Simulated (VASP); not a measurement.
# InAs in VASP: notebook

The runs below take InAs through single point, with PBE+D3(BJ).

All numbers are computed with VASP 6.6.1; they aren't measurements. Logs are shortened: lines on timing, memory, paths and dates and some standing lists are left out, and cuts for length are marked.

## (1) The cell of the first run

The cell holds a slab with vacuum, 4 atoms: a = 4.335 Å, b = 4.335 Å, c = 18.839 Å, α = 90.00°, β = 90.00°, γ = 120.00°.

## (2) Single point, PBE+D3(BJ)

INCAR

```
PREC = Accurate
ENCUT = 400
EDIFF = 1E-6
ISMEAR = 0
SIGMA = 0.05
LREAL = F
LASPH = T
NELM = 120
ALGO = Normal
ISIF = 2
LWAVE = F
LCHARG = T
LDIPOL = T
IDIPOL = 3
DIPOL = 0.5 0.5 0.382
GGA = PE
IVDW = 12
LELF = T
LVHAR = T
LVACPOTAV = T
NBANDS = 26
GGA_COMPAT = F
NELMDL = -8
```

KPOINTS

```
Automatic mesh
0
Gamma
  6 6 1
```

POSCAR

```
InAs
1.0
    4.3353547912      0.0000000000      0.0000000000
   -2.1676773956      3.7545273836      0.0000000000
    0.0000000000      0.0000000000     18.8390652132
In As
2 2
Direct
    0.3333333333      0.6666666667      0.2744049425
    0.6666666667      0.3333333333      0.5249233495
    0.6666666667      0.3333333333      0.2388653550
    0.3333333333      0.6666666667      0.4893837620
```

Potentials or basis: VASP PAW PBE potentials, release 64 (In_d, As).

Run with:

```sh
> cat potpaw_PBE.64/In_d/POTCAR potpaw_PBE.64/As/POTCAR > POTCAR
> mpirun -np 1 vasp_std > vasp.out
```

OUTCAR:

```text
PREC = Accurate
   ENCUT = 400
   EDIFF = 1E-6
   ISMEAR = 0
   LREAL = F
   LASPH = T
   NELM = 120
   ISIF = 2
   GGA = PE
   IVDW = 12
   NELMDL = -8
 IVDW          = 12

 ion  position               nearest neighbor table
   1  0.333  0.667  0.274-   3 2.59   3 2.59   3 2.59
   2  0.667  0.333  0.525-   4 2.59   4 2.59   4 2.59
   3  0.667  0.333  0.239-   1 2.59   1 2.59   1 2.59
   4  0.333  0.667  0.489-   2 2.59   2 2.59   2 2.59

  LATTYP: Found a hexagonal cell.
 ALAT       =     4.3353547912
 C/A-ratio  =     4.3454494777

  Lattice vectors:

 A1 = (   4.3353547912,   0.0000000000,   0.0000000000)
 A2 = (  -2.1676773956,   3.7545273836,   0.0000000000)
 A3 = (   0.0000000000,   0.0000000000,  18.8390652132)

Analysis of symmetry for initial positions (statically):
=====================================================================
 Subroutine PRICEL returns:
 Original cell was already a primitive cell.

 Routine SETGRP: Setting up the symmetry group for a
 hexagonal supercell.

 Subroutine GETGRP returns: Found  6 space group operations
 (whereof  6 operations were pure point group operations)
 out of a pool of 24 trial point group operations.

The static configuration has the point symmetry C_3v.

Analysis of symmetry for dynamics (positions and initial velocities):
=====================================================================
 Subroutine PRICEL returns:
 Original cell was already a primitive cell.

 Routine SETGRP: Setting up the symmetry group for a
 hexagonal supercell.

 Subroutine GETGRP returns: Found  6 space group operations
 (whereof  6 operations were pure point group operations)
 out of a pool of 24 trial point group operations.

The dynamic configuration has the point symmetry C_3v.

 Subroutine INISYM returns: Found  6 space group operations
 (whereof  6 operations are pure point group operations),
 and found     1 'primitive' translations

----------------------------------------------------------------------------------------

                                     Primitive cell

  volume of cell :     306.6474

  direct lattice vectors                    reciprocal lattice vectors
     4.335354791  0.000000000  0.000000000     0.230661629  0.133172554  0.000000000
    -2.167677396  3.754527384  0.000000000     0.000000000  0.266345108  0.000000000
     0.000000000  0.000000000 18.839065213     0.000000000  0.000000000  0.053081190

  length of vectors
     4.335354791  4.335354791 18.839065213     0.266345108  0.266345108  0.053081190

  position of ions in fractional coordinates (direct lattice)
     0.333333333  0.666666667  0.274404942
     0.666666667  0.333333333  0.524923349
     0.666666667  0.333333333  0.238865355
     0.333333333  0.666666667  0.489383762

  ion indices of the primitive-cell ions
   primitive index   ion index
                 1           1
                 2           2
                 3           3
                 4           4

----------------------------------------------------------------------------------------

 KPOINTS: Automatic mesh

Automatic generation of k-mesh.
 Grid dimensions read from file:
 generate k-points for:    6    6    1

 Generating k-lattice:

  Cartesian coordinates                     Fractional coordinates (reciprocal lattice)
     0.038443605  0.022195426  0.000000000     0.166666667 -0.000000000  0.000000000
     0.000000000  0.044390851  0.000000000     0.000000000  0.166666667  0.000000000
     0.000000000  0.000000000  0.053081190     0.000000000  0.000000000  1.000000000

  Length of vectors
     0.044390851  0.044390851  0.053081190

  Shift w.r.t. Gamma in fractional coordinates (k-lattice)
     0.000000000  0.000000000  0.000000000

 Subroutine IBZKPT returns following result:
 ===========================================

 Found      7 irreducible k-points:

 Following reciprocal coordinates:
            Coordinates               Weight
  0.000000  0.000000  0.000000      1.000000
  0.166667  0.000000  0.000000      6.000000
  0.333333  0.000000  0.000000      6.000000
  0.500000  0.000000  0.000000      3.000000
  0.166667  0.166667  0.000000      6.000000
  0.333333  0.166667  0.000000     12.000000
  0.333333  0.333333  0.000000      2.000000
   k-points           NKPTS =      7   k-points in BZ     NKDIM =      7   number of bands    NBANDS=     26
   number of dos      NEDOS =    301   number of ions     NIONS =      4
   total plane-waves  NPLWV =  98784
   dimension x,y,z NGX =    28 NGY =   28 NGZ =  126
   dimension x,y,z NGXF=    56 NGYF=   56 NGZF=  252
   ions per type =               2   2
   NGX,Y,Z   is equivalent  to a cutoff of  10.74, 10.74, 11.12 a.u.
   NGXF,Y,Z  is equivalent  to a cutoff of  21.47, 21.47, 22.24 a.u.
 SYSTEM =  unknown system
   PREC   = accura    normal or accurate (medium, high low for compatibility)
   ISTART =      0    job   : 0-new  1-cont  2-samecut
   ICHARG =      2    charge: 1-file 2-atom 10-const
   ISPIN  =      1    spin polarized calculation?
   LNONCOLLINEAR =      F non collinear calculations
   LSORBIT =      F    spin-orbit coupling
   LASPH  =      T    aspherical Exc in radial PAW
   ENCUT  =  400.0 eV  29.40 Ry    5.42 a.u.   7.07  7.07 30.72*2*pi/ulx,y,z
   NELM   =    120;   NELMIN=  2; NELMDL= -8     # of ELM steps
   EDIFF  = 0.1E-05   stopping-criterion for ELM
   LREAL  =      F    real-space projection
   EDIFFG = 0.1E-04   stopping-criterion for IOM
   NSW    =      0    number of steps for IOM
   IBRION =     -1    ionic relax: 0-MD 1-quasi-New 2-CG
   NFREE  =      0    steps in history (QN), initial steepest desc. (CG)
   ISIF   =      2    stress and relaxation
   ISYM   =      2    0-nonsym 1-usesym 2-fastsym
   POTIM  = 0.5000    time-step for ionic-motion
   TEBEG  =    0.0;   TEEND  =   0.0 temperature during run
   PSTRESS=    0.0 pullay stress
   NELECT =      36.0000    total number of electrons
   NUPDOWN=      -1.0000    fix difference up-down
   EMIN   =  10.00;   EMAX   =-10.00  energy-range for DOS
   EFERMI =   0.00;   METHOD = LEGACY
   ISMEAR =     0;   SIGMA  =   0.05  broadening in eV -4-tet -1-fermi 0-gaus
   EFERMI_NEDOS =   21; number of points for ismear=-14 and -15
   IALGO  =     38    algorithm
   IMIX   =      4    mixing-type and parameters
     AMIX     =   0.40;   BMIX     =  1.00
     AMIX_MAG =   1.60;   BMIX_MAG =  1.00
  volume/ion in A,a.u.               =      76.66       517.34
  Fermi-wavevector in a.u.,A,eV,Ry     =   0.801609  1.514821  8.742790  0.642577
  Thomas-Fermi vector in A             =   1.909129
   LORBIT       =      0    0 simple, 1 ext, 2 COOP (PROOUT), +10 PAW based schemes
   GGA     = PE    functional components
   LHFCALC =     F    Hartree Fock is set to
   AEXX    =    0.0000 exact exchange contribution
   IVDW    =    12    specifies the selected vdW correction
   LEPSILON=     F    determine dielectric tensor
   LRPA    =     F    only Hartree local field effects (RPA)
 non-spin polarized calculation
 Gauss-broadening in eV      SIGMA  =   0.05
  energy-cutoff  :      400.00
  volume of cell :      306.65
 maximum number of plane-waves:      5613
   NGX = 15   NGY = 15   NGZ = 61

 number of electron      35.9999993 magnetization

 dipolmoment           0.000000      0.000000     -0.170532 electrons x Angstroem

 Free energy of the ion-electron system (eV)
  ---------------------------------------------------
  ext. energy  EPLUGINS =         0.00000000
  ---------------------------------------------------
  free energy    TOTEN  =       -13.87292294 eV

  energy without entropy =      -13.87105526  energy(sigma->0) =      -13.87198910

 E-fermi :  -1.2782     XC(G=0):  -4.2003

 val. band max:       -1.3091375851   @ k =   0.0000   0.0000   0.0000
 cond. band min:      -1.2681774506   @ k =   0.0000   0.0000   0.0000
 fundamental gap:      0.0409601346
 Fermi energy:        -1.2781511530

 k-point     1 :       0.0000    0.0000    0.0000
  band No.  band energies     occupation
      1     -16.2710      2.00000
      2     -16.1571      2.00000
      3     -16.1571      2.00000
      4     -16.0712      2.00000
      5     -16.0712      2.00000
      6     -15.3924      2.00000
[... 18 lines left out ...]
     25       2.9668      0.00000
     26       3.6813      0.00000

 k-point     2 :       0.1667    0.0000    0.0000
  band No.  band energies     occupation
      1     -16.2668      2.00000
      2     -16.1663      2.00000
      3     -16.1525      2.00000
      4     -16.0754      2.00000
      5     -16.0624      2.00000
      6     -15.3896      2.00000
[... 18 lines left out ...]
     25       3.5183      0.00000
     26       3.5787      0.00000

 k-point     3 :       0.3333    0.0000    0.0000
  band No.  band energies     occupation
      1     -16.2704      2.00000
      2     -16.1733      2.00000
      3     -16.1468      2.00000
      4     -16.0831      2.00000
      5     -16.0411      2.00000
      6     -15.3966      2.00000
[... 18 lines left out ...]
     25       4.4131      0.00000
     26       4.8837      0.00000

 k-point     4 :       0.5000    0.0000    0.0000
  band No.  band energies     occupation
      1     -16.2781      2.00000
      2     -16.1714      2.00000
      3     -16.1453      2.00000
      4     -16.0865      2.00000
      5     -16.0290      2.00000
      6     -15.4054      2.00000
[... 18 lines left out ...]
     25       5.0503      0.00000
     26       5.1611      0.00000

 k-point     5 :       0.1667    0.1667    0.0000
  band No.  band energies     occupation
      1     -16.2653      2.00000
      2     -16.1743      2.00000
      3     -16.1486      2.00000
      4     -16.0802      2.00000
      5     -16.0488      2.00000
      6     -15.3905      2.00000
[... 18 lines left out ...]
     25       3.4129      0.00000
     26       4.4429      0.00000

 k-point     6 :       0.3333    0.1667    0.0000
  band No.  band energies     occupation
      1     -16.2699      2.00000
      2     -16.1737      2.00000
      3     -16.1481      2.00000
      4     -16.0837      2.00000
      5     -16.0355      2.00000
      6     -15.3973      2.00000
[... 18 lines left out ...]
     25       4.5750      0.00000
     26       4.8415      0.00000

 k-point     7 :       0.3333    0.3333    0.0000
  band No.  band energies     occupation
      1     -16.2654      2.00000
      2     -16.1740      2.00000
      3     -16.1506      2.00000
      4     -16.0819      2.00000
      5     -16.0377      2.00000
      6     -15.3935      2.00000
[... 18 lines left out ...]
     25       4.4538      0.00000
     26       4.7632      0.00000

------------------------ aborting loop because EDIFF is reached ----------------------------------------

 Edisp (eV)   -0.69661

 E8    (eV) :    -0.3302

  FORCE on cell =-STRESS in cart. coord.  units (eV):
  Direction    XX          YY          ZZ          XY          YZ          ZX
  --------------------------------------------------------------------------------------
  -------------------------------------------------------------------------------------
  Total       0.10211     0.10211    -0.87400     0.00000     0.00000     0.00000
  in kB       0.53352     0.53352    -4.56647     0.00000     0.00000     0.00000
  external pressure =       -1.17 kB  Pullay stress =        0.00 kB

 VOLUME and BASIS-vectors are now :
 -----------------------------------------------------------------------------
  energy-cutoff  :      400.00
  volume of cell :      306.65
      direct lattice vectors                 reciprocal lattice vectors
     4.335354791  0.000000000  0.000000000     0.230661629  0.133172554  0.000000000
    -2.167677396  3.754527384  0.000000000     0.000000000  0.266345108  0.000000000
     0.000000000  0.000000000 18.839065213     0.000000000  0.000000000  0.053081190

 POSITION                                       TOTAL-FORCE (eV/Angst)
 -----------------------------------------------------------------------------------
     -0.00000      2.50302      5.16953        -0.000000      0.000000      0.232403
      2.16768      1.25151      9.88907         0.000000      0.000000     -0.110978
      2.16768      1.25151      4.50000        -0.000000      0.000000     -0.039304
     -0.00000      2.50302      9.21953         0.000000      0.000000     -0.082121
 -----------------------------------------------------------------------------------
    total drift:                                0.000000      0.000000     -0.002322

  FREE ENERGIE OF THE ION-ELECTRON SYSTEM (eV)
  ---------------------------------------------------
  free  energy   TOTEN  =       -14.5695321592 eV

  energy  without entropy=      -14.5676644717  energy(sigma->0) =      -14.56859832

 vacuum level on the upper side and lower side of the slab         2.292         4.188
```

Wall time 96 s (1 thread of Intel Xeon 8481C, shared host); peak memory 0.31 GiB.

What came out:

| Property | Result |
| --- | --- |
| Free energy | -14.5695 eV |
| Largest force | 0.232 eV/Å |
| Band gap on the k mesh | 0.04 eV |
| Dispersion energy per atom | -0.174 eV |

Forces on the atoms (eV/Å):
```
In   0.000  0.000  0.232
In   0.000  0.000 -0.111
As   0.000  0.000 -0.039
As   0.000  0.000 -0.082
```

Levels at points of the mesh, in eV from the valence-band top:
```csv
k point,band 14,band 15,band 16,band 17,band 18,band 19,band 20,band 21,band 22,band 23
"(0.00, 0.00, 0.00)",-2.20,-0.88,-0.88,0.00,0.00,0.04,0.85,2.25,3.87,4.10
"(0.50, 0.00, 0.00)",-5.02,-2.12,-1.49,-1.24,-0.40,0.71,1.81,1.92,2.82,4.84
```

Caveat: semilocal functionals underestimate gaps, and a narrow one can read as zero; spin-orbit coupling is left out, which moves the levels of the heavy elements.

(Part 1 of 2 ends here.)
